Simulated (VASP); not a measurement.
# Cr (P1) in VASP: single point with PBEsol

Aim: the single point of Cr with PBEsol.

All numbers are computed with VASP 6.6.1; they aren't measurements. Logs are shortened: lines on timing, memory, paths and dates and some standing lists are left out, and cuts for length are marked.

## (1) The cell of the first run

The typed cell holds 16 atoms: a = 5.854 Å, b = 5.854 Å, c = 5.854 Å, α = 90.00°, β = 90.00°, γ = 90.00°.

## (2) Single point, PBEsol

INCAR

```
PREC = Accurate
ENCUT = 520
EDIFF = 1E-6
ISMEAR = -1
SIGMA = 0.24
LREAL = Auto
LASPH = T
NELM = 60
ALGO = Normal
ISIF = 2
LWAVE = F
LCHARG = F
GGA = PS
NBANDS = 110
```

KPOINTS

```
Automatic mesh
0
Gamma
  2 2 2
```

POSCAR

```
Cr
1.0
    5.8544430000      0.0000000000      0.0000000000
    0.0000000000      5.8544430000      0.0000000000
    0.0000000000      0.0000000000      5.8544430000
Cr
16
Direct
   -0.0180888259     -0.0201727133      0.0009565385
    0.4768685936     -0.0009223764     -0.0174739083
   -0.0469899528      0.4963068220     -0.0157658039
   -0.0923230442      0.0090871155      0.4865535457
    0.1642854837      0.2477093039      0.1986867068
    0.4048719921      0.5318012320     -0.0170639632
    0.4126951104      0.0216246020      0.4476429269
    0.7382768950      0.2080129570      0.2204650383
   -0.0711767114      0.5594725237      0.4987323303
    0.1811786365      0.7606189009      0.1909831559
    0.1369558129      0.2136497016      0.6629494898
    0.4523231330      0.4704632021      0.4548340466
    0.6978802253      0.7906473767      0.2248207045
    0.6846082539      0.2820763649      0.7060620455
    0.2296204780      0.8090265803      0.7420518058
    0.6746158430      0.7828584205      0.7181212628
```

Potentials or basis: VASP PAW PBE potentials, release 64 (Cr_pv).

Launch:

```
$ cat potpaw_PBE.64/Cr_pv/POTCAR > POTCAR
$ mpirun -np 1 vasp_std > vasp.out
```

OUTCAR:

```text
PREC = Accurate
   ENCUT = 520
   EDIFF = 1E-6
   ISMEAR = -1
   LREAL = Auto
   LASPH = T
   NELM = 60
   ISIF = 2
   GGA = PS

 ion  position               nearest neighbor table
   1  0.982  0.980  0.001-  10 2.06   5 2.22  15 2.32   8 2.34  13 2.39  11 2.57  16 2.70   3 2.84
                             4 2.88   2 2.90   2 2.96  14 3.02   3 3.03   4 3.05
   2  0.477  0.999  0.983-  13 2.27  15 2.31  16 2.31   8 2.40  10 2.54  14 2.62   5 2.66   7 2.75
                             6 2.77   1 2.90   1 2.96  11 3.01   6 3.15   7 3.16
   3  0.953  0.496  0.984-   5 2.29  10 2.38   8 2.52  14 2.59   6 2.65  13 2.68  11 2.73  16 2.81
                            15 2.83   1 2.84   9 2.87   1 3.03   9 3.04
   4  0.908  0.009  0.487-  11 2.07   8 2.18  16 2.34  13 2.34  14 2.43   9 2.64   5 2.65  15 2.68
                            10 2.77   1 2.88   7 2.91   7 2.97   1 3.05
   5  0.164  0.248  0.199-   1 2.22   3 2.29   7 2.45   8 2.51   6 2.52  12 2.61   4 2.65   2 2.66
                            11 2.73  10 2.85   9 2.88  10 3.00  11 3.15
   6  0.405  0.532  0.983-  10 2.23  15 2.38   5 2.52   3 2.65  16 2.66  13 2.69  14 2.73   2 2.77
                            12 2.80   8 3.06  11 3.07  12 3.12   2 3.15
   7  0.413  0.022  0.448-  11 2.34  15 2.38   5 2.45  13 2.51  10 2.54   8 2.57  16 2.61  12 2.64
                            14 2.67   2 2.75   4 2.91   4 2.97   2 3.16
   8  0.738  0.208  0.220-   4 2.18   1 2.34   2 2.40  13 2.45   5 2.51   3 2.52   7 2.57  12 2.65
                             9 2.85  14 2.89   6 3.06  14 3.06
   9  0.929  0.559  0.499-  16 2.36  14 2.48  13 2.50  11 2.55  10 2.61   4 2.64  15 2.70  12 2.85
                             8 2.85   3 2.87   5 2.88   3 3.04  12 3.12
  10  0.181  0.761  0.191-   1 2.06   6 2.23   3 2.38   7 2.54   2 2.54   9 2.61  15 2.66   4 2.77
                            12 2.79  13 2.84   5 2.85   5 3.00  13 3.04
  11  0.137  0.214  0.663-   4 2.07   7 2.34  15 2.47   9 2.55   1 2.57  12 2.67  14 2.69   3 2.73
                             5 2.73   2 3.01   6 3.07   5 3.15
  12  0.452  0.470  0.455-  14 2.29   5 2.61   7 2.64   8 2.65  11 2.67  13 2.72  16 2.72  10 2.79
                             6 2.80   9 2.85  15 2.91   9 3.12   6 3.12
  13  0.698  0.791  0.225-   2 2.27   4 2.34   1 2.39   8 2.45   9 2.50   7 2.51   3 2.68   6 2.69
                            12 2.72  10 2.84  16 2.89  16 2.97  10 3.04
  14  0.685  0.282  0.706-  12 2.29   4 2.43   9 2.48   3 2.59   2 2.62   7 2.67  11 2.69   6 2.73
                             8 2.89  16 2.92  16 2.93   1 3.02   8 3.06
  15  0.230  0.809  0.742-   2 2.31   1 2.32   7 2.38   6 2.38  11 2.47  16 2.61  10 2.66   4 2.68
                             9 2.70   3 2.83  12 2.91
  16  0.675  0.783  0.718-   2 2.31   4 2.34   9 2.36   7 2.61  15 2.61   6 2.66   1 2.70  12 2.72
                             3 2.81  13 2.89  14 2.92  14 2.93  13 2.97

  LATTYP: Found a simple cubic cell.
 ALAT       =     5.8544430000

  Lattice vectors:

 A1 = (   5.8544430000,   0.0000000000,   0.0000000000)
 A2 = (   0.0000000000,   5.8544430000,   0.0000000000)
 A3 = (   0.0000000000,   0.0000000000,   5.8544430000)

Analysis of symmetry for initial positions (statically):
=====================================================================
 Subroutine PRICEL returns:
 Original cell was already a primitive cell.

 Routine SETGRP: Setting up the symmetry group for a
 simple cubic supercell.

 Subroutine GETGRP returns: Found  1 space group operations
 (whereof  1 operations were pure point group operations)
 out of a pool of 48 trial point group operations.

The static configuration has the point symmetry C_1 .

Analysis of symmetry for dynamics (positions and initial velocities):
=====================================================================
 Subroutine PRICEL returns:
 Original cell was already a primitive cell.

 Routine SETGRP: Setting up the symmetry group for a
 simple cubic supercell.

 Subroutine GETGRP returns: Found  1 space group operations
 (whereof  1 operations were pure point group operations)
 out of a pool of 48 trial point group operations.

The dynamic configuration has the point symmetry C_1 .

 Subroutine INISYM returns: Found  1 space group operations
 (whereof  1 operations are pure point group operations),
 and found     1 'primitive' translations

----------------------------------------------------------------------------------------

                                     Primitive cell

  volume of cell :     200.6581

  direct lattice vectors                    reciprocal lattice vectors
     5.854443000  0.000000000  0.000000000     0.170810443  0.000000000  0.000000000
     0.000000000  5.854443000  0.000000000     0.000000000  0.170810443  0.000000000
     0.000000000  0.000000000  5.854443000     0.000000000  0.000000000  0.170810443

  length of vectors
     5.854443000  5.854443000  5.854443000     0.170810443  0.170810443  0.170810443

  position of ions in fractional coordinates (direct lattice)
     0.981911174  0.979827287  0.000956538
     0.476868594  0.999077624  0.982526092
     0.953010047  0.496306822  0.984234196
     0.907676956  0.009087116  0.486553546
     0.164285484  0.247709304  0.198686707
     0.404871992  0.531801232  0.982936037
[... 8 lines left out ...]
     0.229620478  0.809026580  0.742051806
     0.674615843  0.782858420  0.718121263

  ion indices of the primitive-cell ions
   primitive index   ion index
                 1           1
                 2           2
                 3           3
                 4           4
                 5           5
                 6           6
[... 8 lines left out ...]
                15          15
                16          16

----------------------------------------------------------------------------------------

 KPOINTS: Automatic mesh

Automatic generation of k-mesh.
 Grid dimensions read from file:
 generate k-points for:    2    2    2

 Generating k-lattice:

  Cartesian coordinates                     Fractional coordinates (reciprocal lattice)
     0.085405221  0.000000000  0.000000000     0.500000000  0.000000000  0.000000000
     0.000000000  0.085405221  0.000000000     0.000000000  0.500000000  0.000000000
     0.000000000  0.000000000  0.085405221     0.000000000  0.000000000  0.500000000

  Length of vectors
     0.085405221  0.085405221  0.085405221

  Shift w.r.t. Gamma in fractional coordinates (k-lattice)
     0.000000000  0.000000000  0.000000000

 Subroutine IBZKPT returns following result:
 ===========================================

 Found      8 irreducible k-points:

 Following reciprocal coordinates:
            Coordinates               Weight
  0.000000  0.000000  0.000000      1.000000
  0.500000  0.000000  0.000000      1.000000
  0.000000  0.500000  0.000000      1.000000
  0.000000  0.000000  0.500000      1.000000
  0.500000  0.500000  0.000000      1.000000
  0.000000  0.500000  0.500000      1.000000
  0.500000  0.000000  0.500000      1.000000
  0.500000  0.500000  0.500000      1.000000
   k-points           NKPTS =      8   k-points in BZ     NKDIM =      8   number of bands    NBANDS=    110
   number of dos      NEDOS =    301   number of ions     NIONS =     16
   total plane-waves  NPLWV = 110592
   dimension x,y,z NGX =    48 NGY =   48 NGZ =   48
   dimension x,y,z NGXF=    96 NGYF=   96 NGZF=   96
   ions per type =              16
   NGX,Y,Z   is equivalent  to a cutoff of  13.63, 13.63, 13.63 a.u.
   NGXF,Y,Z  is equivalent  to a cutoff of  27.26, 27.26, 27.26 a.u.
 SYSTEM =  unknown system
   PREC   = accura    normal or accurate (medium, high low for compatibility)
   ISTART =      0    job   : 0-new  1-cont  2-samecut
   ICHARG =      2    charge: 1-file 2-atom 10-const
   ISPIN  =      1    spin polarized calculation?
   LNONCOLLINEAR =      F non collinear calculations
   LSORBIT =      F    spin-orbit coupling
   LASPH  =      T    aspherical Exc in radial PAW
   ENCUT  =  520.0 eV  38.22 Ry    6.18 a.u.  10.89 10.89 10.89*2*pi/ulx,y,z
   NELM   =     60;   NELMIN=  2; NELMDL= -5     # of ELM steps
   EDIFF  = 0.1E-05   stopping-criterion for ELM
   LREAL  =      T    real-space projection
   EDIFFG = 0.1E-04   stopping-criterion for IOM
   NSW    =      0    number of steps for IOM
   IBRION =     -1    ionic relax: 0-MD 1-quasi-New 2-CG
   NFREE  =      0    steps in history (QN), initial steepest desc. (CG)
   ISIF   =      2    stress and relaxation
   ISYM   =      2    0-nonsym 1-usesym 2-fastsym
   POTIM  = 0.5000    time-step for ionic-motion
   TEBEG  =    0.0;   TEEND  =   0.0 temperature during run
   PSTRESS=    0.0 pullay stress
   NELECT =     192.0000    total number of electrons
   NUPDOWN=      -1.0000    fix difference up-down
   EMIN   =  10.00;   EMAX   =-10.00  energy-range for DOS
   EFERMI =   0.00;   METHOD = LEGACY
   ISMEAR =    -1;   SIGMA  =   0.24  broadening in eV -4-tet -1-fermi 0-gaus
   EFERMI_NEDOS =   21; number of points for ismear=-14 and -15
   IALGO  =     38    algorithm
   IMIX   =      4    mixing-type and parameters
     AMIX     =   0.40;   BMIX     =  1.00
     AMIX_MAG =   1.60;   BMIX_MAG =  1.00
  volume/ion in A,a.u.               =      12.54        84.63
  Fermi-wavevector in a.u.,A,eV,Ry     =   1.613205  3.048516 35.408231  2.602432
  Thomas-Fermi vector in A             =   2.708312
   LORBIT       =      0    0 simple, 1 ext, 2 COOP (PROOUT), +10 PAW based schemes
   GGA     = PS    functional components
   LHFCALC =     F    Hartree Fock is set to
   AEXX    =    0.0000 exact exchange contribution
   IVDW    =     0    specifies the selected vdW correction
   LEPSILON=     F    determine dielectric tensor
   LRPA    =     F    only Hartree local field effects (RPA)
 non-spin polarized calculation
  energy-cutoff  :      520.00
  volume of cell :      200.66
 maximum number of plane-waves:      5449
 NGX is ok and might be reduce to    48
   NGX = 21   NGY = 21   NGZ = 21

 number of electron     192.0000020 magnetization

 Free energy of the ion-electron system (eV)
  ---------------------------------------------------
  ext. energy  EPLUGINS =         0.00000000
  ---------------------------------------------------
  free energy    TOTEN  =      -158.25937590 eV

  energy without entropy =     -154.59861292  energy(sigma->0) =     -156.42899441

 E-fermi :   9.6438     XC(G=0): -13.2692

 val. band max:        9.6429449982   @ k =   0.0000   0.0000   0.0000
 cond. band min:       9.6653362408   @ k =   0.5000   0.0000   0.5000
 fundamental gap:      0.0223912426
 Fermi energy:         9.6437972275

 k-point     1 :       0.0000    0.0000    0.0000
  band No.  band energies     occupation
      1     -33.9428      2.00000
      2     -33.8982      2.00000
      3     -33.7218      2.00000
      4     -33.6939      2.00000
      5     -33.6792      2.00000
      6     -33.6415      2.00000
[... 100 lines left out ...]
    107      10.7500      0.01972
    108      10.7824      0.01725

 k-point     2 :       0.5000    0.0000    0.0000
  band No.  band energies     occupation
      1     -33.9218      2.00000
      2     -33.8903      2.00000
      3     -33.6916      2.00000
      4     -33.6463      2.00000
      5     -33.6275      2.00000
      6     -33.5800      2.00000
[... 658 lines left out ...]
 k-point     8 :       0.5000    0.5000    0.5000
  band No.  band energies     occupation
      1     -33.8956      2.00000
      2     -33.8865      2.00000
      3     -33.6520      2.00000
      4     -33.6402      2.00000
      5     -33.5539      2.00000
      6     -33.5463      2.00000
[... 100 lines left out ...]
    107      10.6970      0.02454
    108      10.7326      0.02119
 [bands above 108 left out]

------------------------ aborting loop because EDIFF is reached ----------------------------------------

  FORCE on cell =-STRESS in cart. coord.  units (eV):
  Direction    XX          YY          ZZ          XY          YZ          ZX
  --------------------------------------------------------------------------------------
  -------------------------------------------------------------------------------------
  Total      -13.5109303    -10.6899948    -15.3429575      0.3600794     -0.0565265      0.3004951
  in kB     -107.8795413    -85.3554644   -122.5075676      2.8750946     -0.4513425      2.3993368
  external PRESSURE =    -105.2475244 kB  Pullay stress =       0.0000000 kB

 VOLUME and BASIS-vectors are now :
 -----------------------------------------------------------------------------
  energy-cutoff  :      520.00
  volume of cell :      200.66
      direct lattice vectors                 reciprocal lattice vectors
     5.854443000  0.000000000  0.000000000     0.170810443  0.000000000  0.000000000
     0.000000000  5.854443000  0.000000000     0.000000000  0.170810443  0.000000000
     0.000000000  0.000000000  5.854443000     0.000000000  0.000000000  0.170810443

 POSITION                                       TOTAL-FORCE (eV/Angst)
 -----------------------------------------------------------------------------------
      5.74854      5.73634      0.00560        -2.290557      1.469586     -2.568058
      2.79180      5.84904      5.75214        -0.815961      1.652041     -0.733793
      5.57934      2.90560      5.76214        -1.010204      0.404201     -0.667712
      5.31394      0.05320      2.84850         0.883875     -0.737600     -0.479134
      0.96180      1.45020      1.16320         1.701814      0.963910      0.689985
      2.37030      3.11340      5.75454         1.805140     -1.279408     -0.769691
[... 8 lines left out ...]
      1.34430      4.73640      4.34430        -1.180098     -2.248322     -1.242314
      3.94950      4.58320      4.20420         0.554929     -1.079690      0.407520
 -----------------------------------------------------------------------------------
    total drift:                                0.009499     -0.000011     -0.000315

  FREE ENERGIE OF THE ION-ELECTRON SYSTEM (eV)
  ---------------------------------------------------
  free  energy   TOTEN  =      -158.2593759003 eV

  energy  without entropy=     -154.5986129231  energy(sigma->0) =     -156.42899441
```

Wall time 9.6 min (1 thread of Intel Xeon Platinum 8375C at 2.90GHz (Ice Lake), shared host); peak memory 0.39 GiB.

Results:

- Free energy: -158.2594 eV
- Pressure: -10.5 GPa
- Largest force: 4.074 eV/Å
- Band gap on the k mesh: zero (band 96 reaches 9.89 eV, above the bottom of band 97 at 9.59 eV)

Forces in eV/Å, atoms in the order of the input:
```
Cr  -2.291  1.470 -2.568
Cr  -0.816  1.652 -0.734
Cr  -1.010  0.404 -0.668
Cr   0.884 -0.738 -0.479
Cr   1.702  0.964  0.690
Cr   1.805 -1.279 -0.770
Cr   0.882 -0.694  0.673
Cr  -2.316  3.327 -0.409
Cr   0.188 -1.315 -0.564
Cr   1.108 -1.087  2.839
Cr   2.116  2.637  2.036
Cr  -0.299  1.166  0.342
Cr  -1.052 -3.047 -0.039
Cr  -0.276 -0.131  0.485
Cr  -1.180 -2.248 -1.242
Cr   0.555 -1.080  0.408
```

Levels at points of the mesh, in eV from the Fermi level:
```csv
k point,band 92,band 93,band 94,band 95,band 96,band 97,band 98,band 99,band 100,band 101
"(0.00, 0.00, 0.00)",-0.26,-0.09,0.00,0.15,0.25,0.32,0.39,0.56,0.57,0.71
"(0.50, 0.00, 0.00)",-0.42,-0.34,-0.30,-0.05,-0.03,0.07,0.16,0.22,0.32,0.38
"(0.00, 0.50, 0.00)",-0.50,-0.37,-0.34,-0.23,-0.07,-0.06,0.18,0.25,0.37,0.44
"(0.00, 0.00, 0.50)",-0.48,-0.38,-0.33,-0.08,-0.01,0.05,0.18,0.22,0.40,0.51
"(0.50, 0.50, 0.00)",-0.47,-0.44,-0.33,-0.32,-0.10,-0.02,0.07,0.17,0.22,0.32
"(0.00, 0.50, 0.50)",-0.62,-0.42,-0.39,-0.24,-0.13,0.04,0.15,0.23,0.37,0.43
"(0.50, 0.00, 0.50)",-0.62,-0.60,-0.35,-0.21,-0.13,0.02,0.17,0.28,0.38,0.45
"(0.50, 0.50, 0.50)",-0.90,-0.86,-0.77,-0.66,-0.53,0.27,0.34,0.45,0.54,0.65
```

Caveat: the k points lie up to 0.54 Å⁻¹ apart; the PAW data sets were made with another functional, which shifts forces and pressure a little; the run has no spin polarisation. Spin polarisation is off, so any magnetic state and its effect on volume and gap are missing.
